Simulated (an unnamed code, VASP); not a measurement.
## One calculation of ScSb2N3, two programs

INCAR

```
PREC = Accurate ; ENCUT = 600
EDIFF = 1E-7 ; ISMEAR = 0
SIGMA = 0.1 ; LREAL = False
LASPH = True ; NELM = 80
ALGO = Normal ; ISIF = 3
LWAVE = False ; LCHARG = False
GGA = PE ; IBRION = 2
NSW = 100 ; EDIFFG = -0.01
```

File KPOINTS:

```
Automatic mesh
0
Gamma
  6 6 12
```

The input POSCAR:

```
ScSb2N3
1.0
    5.8667731544      0.0000000000      0.0000000000
   -2.9333865772      5.0807745899      0.0000000000
    0.0000000000      0.0000000000      3.0908954318
Sc Sb N
1 2 3
Direct
    0.0000000000      0.0000000000      0.0000000000
    0.3333333333      0.6666666667      0.0000000000
    0.6666666667      0.3333333333      0.0000000000
    0.0000000000      0.5000000000      0.5000000000
    0.5000000000      0.5000000000      0.5000000000
    0.5000000000      0.0000000000      0.5000000000
```

Input for the unnamed code:

```yaml
crystal:
  lattice:
    - [5.8667731544, 0.0, 0.0]
    - [-2.9333865772, 5.0807745899, 0.0]
    - [0.0, 0.0, 3.0908954318]
  atoms:
    - { symbol: Sc, position: [0.0, 0.0, 0.0] }
    - { symbol: Sb, position: [0.3333333333, 0.6666666667, 0.0] }
    - { symbol: Sb, position: [0.6666666667, 0.3333333333, 0.0] }
    - { symbol: "N", position: [0.0, 0.5, 0.5] }
    - { symbol: "N", position: [0.5, 0.5, 0.5] }
    - { symbol: "N", position: [0.5, 0.0, 0.5] }
basis:
  ecutwfc: 420
kpoints:
  mp_grid: { grid: [6, 6, 12] }
hamiltonian:
  xc: pbe
scf:
  occupations: { method: gaussian, width: 0.1 }
output:
  forces: true
  stress: true
  eigenvalues: true
  write_density: true
  write_potential: true
  elf: true
  volumetric_format: npy
relax:
  adjacent_minimum: "off"
  f_tol: 0.01
  max_steps: 80
  cell: { stress_tol: 0.05 }
```

Change from the starting cell: species swapped into the CeSi2Ru3 type (P6/mmm, No. 191).

Alike in both runs: task relaxation of cell and atoms; functional PBE; k mesh 6 × 6 × 12; occupations gaussian, width 0.1 eV; no spin polarisation.

|  | VASP | unnamed code |
| --- | --- | --- |
| version | VASP 6.6.1 | unnamed code |
| potentials or method | VASP PAW PBE potentials, release 64 (Sc_sv, Sb, N) | scalar-relativistic, plane waves, PAW |
| plane-wave cutoff (eV) | 600 | 420 |
| valence electrons in the cell | 36 | 56 |

```csv
,VASP,unnamed code,unnamed code less VASP
"gap on the k mesh at the Fermi level, each at its own relaxed structure (eV)",none,none,-
relaxed volume (Å³/atom),15.31,15.40,+0.088
relaxed length of the cell vector where the two differ most in proportion (Å),3.094,3.101,+0.0063
```

A gap of «none» marks a metal or a gap that the smearing closes. VASP's potentials hold 36 valence electrons a cell and the unnamed code's 56, so a difference there can come from the potentials and not from the codes.

Spin-orbit coupling is off throughout.

Cost of the runs:

|  | unnamed code | VASP |
| --- | --- | --- |
| wall time | 52 s | not given |
| run on | 1 thread | 1 core |
| processor | Arm Neoverse V1 | Intel Xeon Platinum 8259CL (Skylake/Cascade Lake) |
| launch command | `dft run input.yaml --threads 1 --pin off --max-ram 2560MiB --backend cpu --events-out ev --progress --plain --runs-dir out` | `mpirun -np 1 vasp_std > vasp.out` |

Each time is that of a single run on a shared host, so it is rough. The unnamed code's time covers its whole relaxation, of 5 steps. The unnamed code was a development build. These times show the scale of the cost.
